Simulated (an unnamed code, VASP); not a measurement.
One calculation of F, two programs

Contents of INCAR:

```
SYSTEM = F
PREC = Accurate
ENCUT = 520
EDIFF = 1E-6
ISMEAR = -1
SIGMA = 0.02
LREAL = .False.
LASPH = .True.
NELM = 80
ALGO = Normal
ISIF = 2
LWAVE = .False.
LCHARG = .False.
GGA = PE
NBANDS = 22
```

The input KPOINTS:

```
Automatic mesh
0
Gamma
  10 10 4
  0 0 0
```

The input POSCAR:

```
F
1.0
    2.5498261645     -1.6906565810      0.1065262603
    2.5498261645      1.6906565810      0.1065262603
   -0.3057991709      0.0000000000      6.7156913273
F
4
Direct
    0.5901824491      0.9103147266      0.5938345469
    0.0896852734      0.4098175509      0.9061654531
    0.4098175509      0.0896852734      0.4061654531
    0.9103147266      0.5901824491      0.0938345469
```

Input for the unnamed code:

```yaml
crystal:
  lattice:
    - [2.5498261645, -1.690656581, 0.1065262603]
    - [2.5498261645, 1.690656581, 0.1065262603]
    - [-0.3057991709, 0.0, 6.7156913273]
  atoms:
    - { symbol: F, position: [0.5901824491, 0.9103147266, 0.5938345469] }
    - { symbol: F, position: [0.0896852734, 0.4098175509, 0.9061654531] }
    - { symbol: F, position: [0.4098175509, 0.0896852734, 0.4061654531] }
    - { symbol: F, position: [0.9103147266, 0.5901824491, 0.0938345469] }
kpoints:
  mp_grid: { grid: [10, 10, 4] }
  band_path:
    path:
      - [0.0, 0.0, 0.0]
      - [-0.3597181349, 0.3597181349, 0.0]
      - [-0.6402818651, -0.3597181349, 0.0]
      - [-0.5, -0.5, 0.0]
      - [-0.5, -0.5, 0.5]
      - [-0.6405942499, -0.3594057501, 0.5]
      - [-0.3594057501, 0.3594057501, 0.5]
      - [0.0, 0.0, 0.5]
      - [-0.5, 0.0, 0.5]
      - [0.0, 0.0, -0.020833]
    npoints: 1
hamiltonian:
  xc: pbe
scf:
  occupations: { method: fermi_dirac, width: 0.02 }
  n_extra_bands: 5
output:
  forces: true
  stress: true
  eigenvalues: true
  write_density: true
  write_potential: true
  elf: true
  volumetric_format: npy
```

Change from the starting cell: hydrostatic strain +3.7%.

Alike in both runs: task single point; functional PBE; k mesh 10 × 10 × 4; occupations fermi-dirac, width 0.02 eV; no spin polarisation.

```csv
,VASP,unnamed code
version,VASP 6.6.1,unnamed code
potentials or method,"VASP PAW PBE potentials, release 64 (F)","plane waves, PAW"
plane-wave cutoff (eV),520,420
valence electrons in the cell,28,28
```

VASP gave:

| Quantity | Value |
| --- | --- |
| gap on the k mesh at the Fermi level (eV) | 2.99 |
| pressure (GPa) | 3.4 |
| traceless stress, the component that is largest in VASP (GPa) | 3.36 |
| rms of the force components (eV/Å) | 0.579 |

Q: What did the unnamed code give for the same quantities?

A: gap on the k mesh at the Fermi level (eV): 3.06; pressure (GPa): 3.0; traceless stress, the component that is largest in VASP (GPa): 1.87; rms of the force components (eV/Å): 0.346.

Atom by atom the forces differ by 0.233 eV/Å (rms over components).

Time and hardware:

- unnamed code: 1.4 s of wall time on 4 threads of an Intel Xeon Platinum 8488C (Sapphire Rapids), started by `dft run input.yaml --threads 4 --pin off --max-ram 4608MiB --backend cpu --events-out ev --progress --plain --runs-dir out`.

Each run was timed once on a host shared with other jobs, which can slow it. A run may also have computed things that aren't shown. The unnamed code was a development build.
